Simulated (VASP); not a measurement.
Crystal: Zn2O.

```
Zn O
1.0
     0.00000    3.30209    3.30209
     3.30209    0.00000    3.30209
     3.30209    3.30209    0.00000
Zn O
4 2
Direct
  0.62500 0.62500 0.62500
  0.12500 0.62500 0.62500
  0.62500 0.62500 0.12500
  0.62500 0.12500 0.62500
  0.00000 0.00000 0.00000
  0.25000 0.25000 0.25000
```

```yaml
Program: VASP 6.6.1
Task: relaxation of cell and atoms
Functional: PBE
Potentials_or_basis: VASP PAW PBE potentials, release 64 (Zn, O)
Cutoff: 600 eV
k_mesh: 4 × 4 × 4
Occupations: gaussian, width 0.1 eV
Spin: no spin polarisation
```

At the start: pressure 12.2 GPa; volume 12.00 Å³/atom.

Question: Where does the relaxation end?

Answer: Over 3 steps the energy falls by 43.8 meV/atom and the volume is 13.26 Å³/atom (+10.5 %); space group Fd-3m (No. 227, to 0.1 Å) before and after.

The path:
```tsv
step	energy change (eV)	largest force (eV/Å)	pressure (GPa)	volume (Å³)
1	0.0000	0.0000	12.25	72.01
2	-0.2418	0.0000	-2.65	82.00
3	-0.2626	0.0000	0.03	79.55
```

Final structure:
```
Zn O
1.0
     0.00000    3.41349    3.41349
     3.41349    0.00000    3.41349
     3.41349    3.41349    0.00000
Zn O
4 2
Direct
  0.62500 0.62500 0.62500
  0.12500 0.62500 0.62500
  0.62500 0.62500 0.12500
  0.62500 0.12500 0.62500
  0.00000 0.00000 0.00000
  0.25000 0.25000 0.25000
```

The PBE cell relaxation behind this (6 atoms in its input) needed 42 s of wall time on one MPI rank of Intel Xeon 6975P-C (Granite Rapids). Command: `mpirun -np 1 vasp_std > vasp.out`. The host was shared with other jobs.
